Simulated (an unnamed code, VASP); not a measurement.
Given: the input of a run of the unnamed code on NiO2.

Contents of input.yaml:

```yaml
crystal:
  lattice:
    - [1.4296286026, 0.8253964585, 7.1110803605]
    - [-1.4296286026, 0.8253964585, 7.1110803605]
    - [0.0, -1.6507929171, 7.1110803605]
  atoms:
    - { symbol: Ni, position: [0.0, 0.0, 0.0], spin: 1.0 }
    - { symbol: O, position: [0.378789, 0.378789, 0.378789] }
    - { symbol: O, position: [0.621211, 0.621211, 0.621211] }
hamiltonian:
  xc: pbesol
  pseudopotentials: { kind: paw }
magnetization:
  spin_polarized: true
kpoints:
  mp_grid: { grid: [11, 11, 11] }
scf:
  occupations: { method: fermi_dirac, width: 0.05 }
output:
  forces: true
  stress: true
  eigenvalues: true
```

Potentials or basis: unnamed-code PAW.

The run is started by

```console
$ dft run input.yaml --threads 1 --pin off --max-ram 3584MiB --backend cpu --events-out ev --progress --plain --runs-dir out
```

**Question.** Set up the same calculation for VASP 6.6.1. Potentials there: VASP PAW PBE potentials, release 64 (Ni, O).

**Answer.** As run (the cutoff follows the program's own potentials):

Contents of INCAR:

```
  PREC = Accurate
  ENCUT = 520
  EDIFF = 1E-6
  ISMEAR = -1
  SIGMA = 0.05
  LREAL = F
  LASPH = T
  NELM = 150
  ALGO = Normal
  ISIF = 2
  LWAVE = F
  LCHARG = T
  ISPIN = 2
  MAGMOM = 1 0 0
  LORBIT = 11
  LMAXMIX = 4
  GGA = PS
  LELF = T
  LVHAR = T
  NBANDS = 22
```

The input KPOINTS:

```
Automatic mesh
0
Gamma
  11 11 11
```

Contents of POSCAR:

```
NiO2
1.0
    1.4296286026      0.8253964585      7.1110803605
   -1.4296286026      0.8253964585      7.1110803605
    0.0000000000     -1.6507929171      7.1110803605
Ni O
1 2
Direct
    0.0000000000      0.0000000000      0.0000000000
    0.3787890000      0.3787890000      0.3787890000
    0.6212110000      0.6212110000      0.6212110000
```

Potentials or basis: VASP PAW PBE potentials, release 64 (Ni, O).

Run with:

```bash
$ cat potpaw_PBE.64/Ni/POTCAR potpaw_PBE.64/O/POTCAR > POTCAR
$ mpirun -np 1 vasp_std > vasp.out
```

Both were run:

|  | VASP | unnamed code | unnamed code less VASP |
| --- | --- | --- | --- |
| gap on the k mesh at the Fermi level (eV) | 1.15 | 1.16 | +0.015 |
| least direct gap on the mesh (eV) | 1.38 | 1.40 | +0.016 |
| pressure (GPa) | -9.4 | -9.8 | -0.36 |
| traceless stress, the component that is largest in VASP (GPa) | 2.25 | 2.42 | +0.173 |
| rms of the force components (eV/Å) | 0.533 | 0.559 | +0.0256 |
| net moment per atom (μB) | 0.00 | 0.00 | 0.000 |

VASP's potentials were made for PBE, not for PBEsol. Atom by atom the forces differ by 0.026 eV/Å (rms over components). VASP's potentials hold 22 valence electrons a cell and the unnamed code's 30, so a difference there can come from the potentials and not from the codes.

Noted on the unnamed code's run: odd divisions of the mesh miss points on the zone boundary, where band edges often lie, so the gap on the mesh can be too wide.

How long it took:

|  | unnamed code | VASP |
| --- | --- | --- |
| wall time | 17 s | not given |
| run on | 1 thread | 1 core |
| processor | Intel Xeon at 2.3 GHz | Intel Xeon Platinum 8259CL (Skylake/Cascade Lake) |
| launch command | `dft run input.yaml --threads 1 --pin off --max-ram 3584MiB --backend cpu --events-out ev --progress --plain --runs-dir out` | `mpirun -np 1 vasp_std > vasp.out` |

Each time is that of a single run on a host shared with other jobs, which can slow it. A run may also have computed things that aren't shown. The unnamed code was a development build. These times show the scale of the cost.
